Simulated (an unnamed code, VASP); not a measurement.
CdI2: VASP beside the unnamed code

POSCAR

```
CdI2
1.0
    4.2487756728      0.0000000000      0.0000000000
   -2.1243878364      3.6795476676      0.0000000000
    0.0000000000      0.0000000000     27.5417983332
Cd I
4 8
Direct
    0.0000000000      0.0000000000      0.0000000000
    0.6666666667      0.3333333333      0.7499739579
    0.3333333333      0.6666666667      0.2500260421
    0.0000000000      0.0000000000      0.5000000000
    0.0000000000      0.0000000000      0.3124075791
    0.6666666667      0.3333333333      0.4376159296
    0.0000000000      0.0000000000      0.6875924209
    0.3333333333      0.6666666667      0.5623840704
    0.3333333333      0.6666666667      0.8123694162
    0.6666666667      0.3333333333      0.9376074305
    0.6666666667      0.3333333333      0.1876305838
    0.3333333333      0.6666666667      0.0623925695
```

Contents of INCAR.step1:

```
ALGO = Normal
EDIFF = 1E-5
ENCUT = 550
GGA = PE
GGA_COMPAT = False
ISMEAR = 0
KPAR = 4
LASPH = True
LCHARG = False
LREAL = False
LWAVE = True
NBANDS = 64
NELM = 120
PREC = Accurate
SIGMA = 0.01
```

File INCAR.step2:

```
ALGO = Normal
EDIFF = 1E-6
ENCUT = 550
GGA_COMPAT = False
ISIF = 2
ISMEAR = 0
ISTART = 1
KPAR = 4
LASPH = True
LCHARG = False
LMIXTAU = True
LREAL = False
LWAVE = False
METAGGA = R2SCAN
NBANDS = 64
NELM = 120
PREC = Accurate
SIGMA = 0.01
```

KPOINTS

```
k-points
0
Gamma
  12 12 2
```

Input for the unnamed code:

```yaml
crystal:
  lattice:
    - [4.2487756728, 0.0, 0.0]
    - [-2.1243878364, 3.6795476676, 0.0]
    - [0.0, 0.0, 27.5417983332]
  atoms:
    - { symbol: Cd, position: [0.0, 0.0, 0.0] }
    - { symbol: Cd, position: [0.6666666667, 0.3333333333, 0.7499739579] }
    - { symbol: Cd, position: [0.3333333333, 0.6666666667, 0.2500260421] }
    - { symbol: Cd, position: [0.0, 0.0, 0.5] }
    - { symbol: I, position: [0.0, 0.0, 0.3124075791] }
    - { symbol: I, position: [0.6666666667, 0.3333333333, 0.4376159296] }
    - { symbol: I, position: [0.0, 0.0, 0.6875924209] }
    - { symbol: I, position: [0.3333333333, 0.6666666667, 0.5623840704] }
    - { symbol: I, position: [0.3333333333, 0.6666666667, 0.8123694162] }
    - { symbol: I, position: [0.6666666667, 0.3333333333, 0.9376074305] }
    - { symbol: I, position: [0.6666666667, 0.3333333333, 0.1876305838] }
    - { symbol: I, position: [0.3333333333, 0.6666666667, 0.0623925695] }
kpoints:
  mp_grid: { grid: [12, 12, 2] }
  band_path:
    path:
      - [0.0, 0.0, 0.0]
      - [0.5, 0.0, 0.0]
      - [0.3333333333, 0.3333333333, 0.0]
      - [0.0, 0.0, 0.5]
      - [0.5, 0.0, 0.5]
      - [0.3333333333, 0.3333333333, 0.5]
      - [0.0, 0.125, 0.0]
      - [0.0, 0.5, 0.0]
    npoints: 1
hamiltonian:
  xc: r2scan
scf:
  occupations: { method: fixed }
  n_extra_bands: 7
output:
  forces: true
  stress: true
  eigenvalues: true
```

Alike in both runs: task single point; functional r2SCAN; k mesh 12 × 12 × 2; no spin polarisation.

```csv
,VASP,unnamed code
version,VASP 6.6.1,unnamed code
potentials or method,"VASP PAW PBE potentials, release 64 (Cd, I)","plane waves, PAW"
plane-wave cutoff (eV),550,500
occupations,"gaussian, width 0.01 eV",fixed
valence electrons in the cell,104,216
```

|  | VASP | unnamed code | unnamed code less VASP |
| --- | --- | --- | --- |
| gap on the k mesh at the Fermi level (eV) | 2.67 | 2.69 | +0.014 |
| pressure (GPa) | 0.9 | 0.8 | -0.09 |
| rms of the force components (eV/Å) | 0.010 | 0.002 | -0.0078 |

VASP's potentials were made for PBE, not for r2SCAN. Atom by atom the forces differ by 0.011 eV/Å (rms over components). VASP's potentials hold 104 valence electrons a cell and the unnamed code's 216, so a difference there can come from the potentials and not from the codes.

Neither program's run includes spin-orbit coupling.

How long it took:

|  | VASP | unnamed code |
| --- | --- | --- |
| wall time | not given | 19 s |
| run on | 4 cores (one MPI rank each) | 2 threads |
| processor | Intel Xeon Platinum 8259CL (Skylake/Cascade Lake) | AMD EPYC 7R13 (Zen 3) |
| GPUs | none | 1 NVIDIA H100 GPU |
| launch command | `mpirun -np 4 vasp_std > vasp.out` | not recorded |

Each run was timed once on a shared host, so it is rough. A time includes anything else that the run computed. The unnamed code was a development build.
